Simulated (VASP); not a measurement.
Here is a VASP 6.6.1 calculation.

Contents of INCAR:

```
ALGO = Normal
EDIFF = 1E-6
ENCUT = 520
GGA = PE
ISIF = 2
ISMEAR = 0
LASPH = T
LCHARG = F
LREAL = F
LWAVE = F
NBANDS = 23
NELM = 100
PREC = Accurate
SIGMA = 0.1
```

Contents of KPOINTS:

```
k-points
0
Gamma
  4 4 6
```

File POSCAR:

```
ZrH2
1.0
    4.5746914800      0.0000000000      0.0000000000
    0.0000000000      4.5746914800      0.0000000000
    0.0000000000      0.0000000000      3.0463668700
Zr H
2 4
Direct
    0.0000000000      0.0000000000      0.0000000000
    0.5000000000      0.5000000000      0.5000000000
    0.1949551200      0.8050448800      0.5000000000
    0.3050448800      0.3050448800      0.0000000000
    0.6949551200      0.6949551200      0.0000000000
    0.8050448800      0.1949551200      0.5000000000
```

Potentials or basis: VASP PAW PBE potentials, release 64 (Zr_sv, H).

The run is started by

```console
$ cat potpaw_PBE.64/Zr_sv/POTCAR potpaw_PBE.64/H/POTCAR > POTCAR
$ mpirun -np 1 vasp_std > vasp.out
```

Q: Predict the band gap on the k mesh.

A: Zero (bands 14 and 15 overlap by 0.45 eV).

Q: What does it give for the largest force?

A: 0.025 eV/Å.

Q: What does it give for the pressure?

A: 3.9 GPa.

Forces on the atoms (eV/Å):
```
Zr   0.000  0.000  0.000
Zr   0.000  0.000  0.000
H   -0.018  0.018  0.000
H    0.018  0.018  0.000
H   -0.018 -0.018  0.000
H    0.018 -0.018  0.000
```

Caveat: the cell stands under pressure.

Timing: the PBE single point behind this (6 atoms in its input) took 1.7 min (wall time) on one MPI rank of AMD EPYC 7571. The host was shared with other jobs.
